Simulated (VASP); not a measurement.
A run of VASP 6.6.1:

File INCAR:

```
SYSTEM = SnO
PREC = Accurate ; ENCUT = 520
EDIFF = 1E-7 ; ISMEAR = 0
SIGMA = 0.15 ; LREAL = .FALSE.
LASPH = .TRUE. ; NELM = 100
ALGO = Normal ; ISIF = 2
LWAVE = .FALSE. ; LCHARG = .TRUE.
GGA = PS ; IVDW = 12
LELF = .TRUE. ; LVHAR = .TRUE.
NBANDS = 28
```

The input KPOINTS:

```
regular mesh
0
G
  14 14 12
  0 0 0
```

File POSCAR:

```
SnO
1.0
    3.7406666942      0.0000000000      0.0000000000
    0.0000000000      3.7406666942      0.0000000000
    0.0000000000      0.0000000000      4.9958856759
Sn O
2 2
Direct
    0.0000000000      0.5000000000      0.2385000000
    0.5000000000      0.0000000000      0.7615000000
    0.0000000000      0.0000000000      0.0000000000
    0.5000000000      0.5000000000      0.0000000000
```

Potentials or basis: VASP PAW PBE potentials, release 64 (Sn_d, O).

Run with:

```sh
$ cat potpaw_PBE.64/Sn_d/POTCAR potpaw_PBE.64/O/POTCAR > POTCAR
$ mpirun -np 1 vasp_std > vasp.out
```

Hardware: 1 thread of Intel Xeon 8259CL, on a shared host.

**Question.** Estimate the wall time of this run.

**Answer.** Wall time 10 min on 1 thread of Intel Xeon 8259CL, on a shared host, peak memory 0.48 GiB. Counts: scf iterations 15, k points 252.
